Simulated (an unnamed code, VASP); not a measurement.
# GeSb4Te7 in VASP and in the unnamed code

File INCAR:

```
  PREC = Accurate
  ENCUT = 500
  EDIFF = 1E-7
  ISMEAR = 0
  SIGMA = 0.03
  LREAL = F
  LASPH = T
  NELM = 120
  ALGO = Normal
  ISIF = 3
  LWAVE = F
  LCHARG = F
  GGA = PE
  IBRION = 2
  NSW = 80
  EDIFFG = -0.003
  GGA_COMPAT = F
  NELMIN = 4
  KPAR = 4
```

File KPOINTS:

```
Automatic mesh
0
Gamma
  10 10 2
```

The input POSCAR:

```
GeSb4Te7
1.0
    4.2893002584      0.0000000000      0.0000000000
   -2.1446501292      3.7146429882      0.0000000000
    0.0000000000      0.0000000000     24.6377784500
Ge Sb Te
1 4 7
Direct
    0.0000000000      0.0000000000      0.5000000000
    0.6666666700      0.3333333300      0.9188986200
    0.3333333300      0.6666666700      0.3497515000
    0.3333333300      0.6666666700      0.0811013800
    0.6666666700      0.3333333300      0.6502485000
    0.3333333300      0.6666666700      0.8497318700
    0.6666666700      0.3333333300      0.1502681300
    0.0000000000      0.0000000000      0.7189782900
    0.6666666700      0.3333333300      0.4313943000
    0.3333333300      0.6666666700      0.5686057000
    0.0000000000      0.0000000000      0.0000000000
    0.0000000000      0.0000000000      0.2810217100
```

Input for the unnamed code:

```yaml
crystal:
  lattice:
    - [4.2893002584, 0.0, 0.0]
    - [-2.1446501292, 3.7146429882, 0.0]
    - [0.0, 0.0, 24.63777845]
  atoms:
    - { symbol: Ge, position: [0.0, 0.0, 0.5] }
    - { symbol: Sb, position: [0.66666667, 0.33333333, 0.91889862] }
    - { symbol: Sb, position: [0.33333333, 0.66666667, 0.3497515] }
    - { symbol: Sb, position: [0.33333333, 0.66666667, 0.08110138] }
    - { symbol: Sb, position: [0.66666667, 0.33333333, 0.6502485] }
    - { symbol: Te, position: [0.33333333, 0.66666667, 0.84973187] }
    - { symbol: Te, position: [0.66666667, 0.33333333, 0.15026813] }
    - { symbol: Te, position: [0.0, 0.0, 0.71897829] }
    - { symbol: Te, position: [0.66666667, 0.33333333, 0.4313943] }
    - { symbol: Te, position: [0.33333333, 0.66666667, 0.5686057] }
    - { symbol: Te, position: [0.0, 0.0, 0.0] }
    - { symbol: Te, position: [0.0, 0.0, 0.28102171] }
scf:
  occupations: { method: gaussian, width: 0.03 }
output:
  forces: true
  stress: true
  eigenvalues: true
hamiltonian:
  xc: pbe
kpoints:
  mp_grid: { grid: [10, 10, 2] }
relax:
  f_tol: 0.003
  max_steps: 60
  cell: { stress_tol: 0.03 }
```

Alike in both runs: task relaxation of cell and atoms; functional PBE; k mesh 10 × 10 × 2; occupations gaussian, width 0.03 eV; no spin polarisation.

```csv
,VASP,unnamed code
version,VASP 6.6.1,unnamed code
potentials or method,"VASP PAW PBE potentials, release 64 (Ge_d, Sb, Te)","scalar-relativistic, plane waves, PAW"
plane-wave cutoff (eV),500,420
valence electrons in the cell,76,186
```

|  | VASP | unnamed code | unnamed code less VASP |
| --- | --- | --- | --- |
| gap on the k mesh at the Fermi level, each at its own relaxed structure (eV) | 0.34 | 0.36 | +0.020 |
| relaxed volume (Å³/atom) | 33.02 | 33.09 | +0.066 |
| relaxed length of the cell vector where the two differ most in proportion (Å) | 24.518 | 24.557 | +0.0392 |

VASP's potentials hold 76 valence electrons a cell and the unnamed code's 186, so a difference there can come from the potentials and not from the codes.

Neither program's run includes spin-orbit coupling.

Time and hardware:

|  | VASP | unnamed code |
| --- | --- | --- |
| wall time | not given | 142 s |
| run on | 4 cores (one MPI rank each) | 8 threads |
| processor | Intel Xeon Platinum 8259CL (Skylake/Cascade Lake) | Arm Neoverse N1 |
| launch command | `mpirun -np 4 vasp_std > vasp.out` | `dft run input.yaml --threads 8 --pin off --max-ram 16384MiB --backend cpu --events-out ev --progress --plain --runs-dir out` |

Each time is that of a single run on a shared host, so it is rough. The unnamed code's time covers its whole relaxation, of 7 steps. The unnamed code was a development build. These times show the scale of the cost.
